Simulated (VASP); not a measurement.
A run of VASP 6.6.1:

POSCAR

```
CaSb2
1.0
    4.6967320000      0.0000000000      0.0000000000
    0.0000000000      4.2708040000      0.0000000000
   -2.0292980615      0.0000000000      8.7693027351
Ca Sb
2 4
Direct
    0.4092880000      0.2500000000      0.2877820000
    0.5907120000      0.7500000000      0.7122180000
    0.8003920000      0.2500000000      0.0194730000
    0.1996080000      0.7500000000      0.9805270000
    0.0499900000      0.2500000000      0.6169720000
    0.9500100000      0.7500000000      0.3830280000
```

File INCAR.step1:

```
SYSTEM = CaSb2
PREC = Accurate ; ENCUT = 400
EDIFF = 1E-6 ; ISMEAR = -1
SIGMA = 0.1 ; LREAL = .FALSE.
LASPH = .TRUE. ; NELM = 120
ALGO = Normal ; ISIF = 2
LWAVE = .FALSE. ; LCHARG = .TRUE.
GGA = PS ; IVDW = 12
NBANDS = 29 ; GGA_COMPAT = .FALSE.
NEDOS = 2001 ; LORBIT = 11
```

KPOINTS.step1

```
Automatic mesh
0
G
  3 3 2
  0 0 0
```

INCAR.step2

```
SYSTEM = CaSb2
PREC = Accurate ; ENCUT = 400
EDIFF = 1E-6 ; ISMEAR = 0
SIGMA = 0.1 ; LREAL = .FALSE.
LASPH = .TRUE. ; NELM = 120
ALGO = Normal ; ISIF = 2
LWAVE = .FALSE. ; LCHARG = .FALSE.
GGA = PS ; IVDW = 12
LORBIT = 11 ; NBANDS = 29
NEDOS = 1001 ; ICHARG = 11
GGA_COMPAT = .FALSE.
```

Contents of KPOINTS.step2:

```
Automatic mesh
0
G
  5 5 3
  0 0 0
```

Potentials or basis: VASP PAW PBE potentials, release 64 (Ca_sv, Sb).

The run is started by

```console
$ cat potpaw_PBE.64/Ca_sv/POTCAR potpaw_PBE.64/Sb/POTCAR > POTCAR
$ cp INCAR.step1 INCAR
$ cp KPOINTS.step1 KPOINTS
$ mpirun -np 1 vasp_std > vasp.out
$ cp INCAR.step2 INCAR
$ cp KPOINTS.step2 KPOINTS
$ mpirun -np 1 vasp_std > vasp.out
```

Hardware: 1 thread of Intel Xeon 8481C, with other jobs on the host.

Question: Estimate the wall time of this run.

Answer: Run time: 93 s on 1 thread of Intel Xeon 8481C, on a shared host, peak memory 0.25 GiB. Counts: k points 24.
